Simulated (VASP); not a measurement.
B3Ru, 8 atoms in the cell. The structure is cubic, space group Pm-3n (No. 223). Conventional cell: a = 4.064 Å, b = 4.064 Å, c = 4.064 Å, α = 90.00°, β = 90.00°, γ = 90.00°. Within 2.7 Å of B (site symmetry -4m2) lie 10 B at 2.03 to 2.49 Å and 4 Ru at 2.27 Å. Within 3.0 Å of Ru (site symmetry m-3) lie 12 B at 2.27 Å. 

| Property | Result |
| --- | --- |
| Program | VASP 6.6.1 |
| Task | relaxation of cell and atoms |
| Functional | PBE |
| Potentials or basis | VASP PAW PBE potentials, release 64 (B, Ru_pv) |
| Cutoff | 500 eV |
| k mesh | 4 × 4 × 4 |
| Occupations | gaussian, width 0.1 eV |
| Spin | no spin polarisation |
| Dipole correction | no |
| Further INCAR settings | ALGO = Normal; EDIFF = 1e-07; IBRION = 2; EDIFFG = -0.04; NSW = 90; ISIF = 3 |

Potentials or basis: VASP PAW PBE potentials, release 64 (B, Ru_pv).

Run with:

```console
$ cat potpaw_PBE.64/B/POTCAR potpaw_PBE.64/Ru_pv/POTCAR > POTCAR
$ mpirun -np 1 vasp_std > vasp.out
```

Hardware: 1 thread of Intel Xeon 8481C (shared host).

**Question.** How long does it take, and how much memory?

**Answer.** Wall time 120 s on 1 thread of Intel Xeon 8481C, with other jobs on the host, peak memory 0.17 GiB. Counts: scf iterations 34, k points 10, ion steps 3.
